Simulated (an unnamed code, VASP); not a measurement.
Mg2CdN2: VASP beside the unnamed code

INCAR

```
SYSTEM = Mg2CdN2
PREC = Accurate ; ENCUT = 520
EDIFF = 1E-6 ; ISMEAR = 0
SIGMA = 0.03 ; LREAL = .FALSE.
LASPH = .TRUE. ; NELM = 60
ALGO = Normal ; ISIF = 2
LWAVE = .FALSE. ; LCHARG = .FALSE.
NBANDS = 21
```

File KPOINTS:

```
Automatic mesh
0
G
  12 12 6
  0 0 0
```

File POSCAR:

```
Mg2CdN2
1.0
    3.5528825911      0.0000000000      0.0000000000
   -1.7764412955      3.0768865806      0.0000000000
    0.0000000000      0.0000000000      5.7444777661
Mg Cd N
2 1 2
Direct
    0.6666666667      0.3333333333      0.1534420000
    0.3333333333      0.6666666667      0.8465580000
    0.0000000000      0.0000000000      0.5000000000
    0.6666666667      0.3333333333      0.7722310000
    0.3333333333      0.6666666667      0.2277690000
```

Input for the unnamed code:

```yaml
crystal:
  lattice:
    - [3.5528825911, 0.0, 0.0]
    - [-1.7764412955, 3.0768865806, 0.0]
    - [0.0, 0.0, 5.7444777661]
  atoms:
    - { symbol: Mg, position: [0.6666666667, 0.3333333333, 0.153442] }
    - { symbol: Mg, position: [0.3333333333, 0.6666666667, 0.846558] }
    - { symbol: Cd, position: [0.0, 0.0, 0.5] }
    - { symbol: "N", position: [0.6666666667, 0.3333333333, 0.772231] }
    - { symbol: "N", position: [0.3333333333, 0.6666666667, 0.227769] }
basis:
  ecutwfc: 420
kpoints:
  mp_grid: { grid: [12, 12, 6] }
hamiltonian:
  xc: lda
scf:
  occupations: { method: gaussian, width: 0.03 }
output:
  forces: true
  stress: true
  eigenvalues: true
```

Change from the starting cell: strain +0.000 along x and y, -0.040 along z, atoms carried along.

Alike in both runs: task single point; functional LDA; k mesh 12 × 12 × 6; occupations gaussian, width 0.03 eV; no spin polarisation.

```csv
,VASP,unnamed code
version,VASP 6.6.1,unnamed code
potentials or method,"VASP PAW LDA potentials, release 64 (Mg, Cd, N)","scalar-relativistic, plane waves, PAW"
plane-wave cutoff (eV),520,420
valence electrons in the cell,26,50
```

The unnamed code gave:

| Item | Value |
| --- | --- |
| gap on the k mesh at the Fermi level (eV) | 0.52 |
| least direct gap on the mesh (eV) | 0.91 |
| pressure (GPa) | -4.5 |
| traceless stress, the component that is largest in VASP (GPa) | 2.55 |
| rms of the force components (eV/Å) | 0.088 |

Q: Which values does VASP return?

A: gap on the k mesh at the Fermi level (eV): 0.53; least direct gap on the mesh (eV): 0.92; pressure (GPa): -4.9; traceless stress, the component that is largest in VASP (GPa): 2.39; rms of the force components (eV/Å): 0.064.

LDA's correlation is that of Perdew and Zunger in VASP and of Perdew and Wang (1992) in the unnamed code. Atom by atom the forces differ by 0.024 eV/Å (rms over components). VASP's potentials hold 26 valence electrons a cell and the unnamed code's 50, so a difference there can come from the potentials and not from the codes.
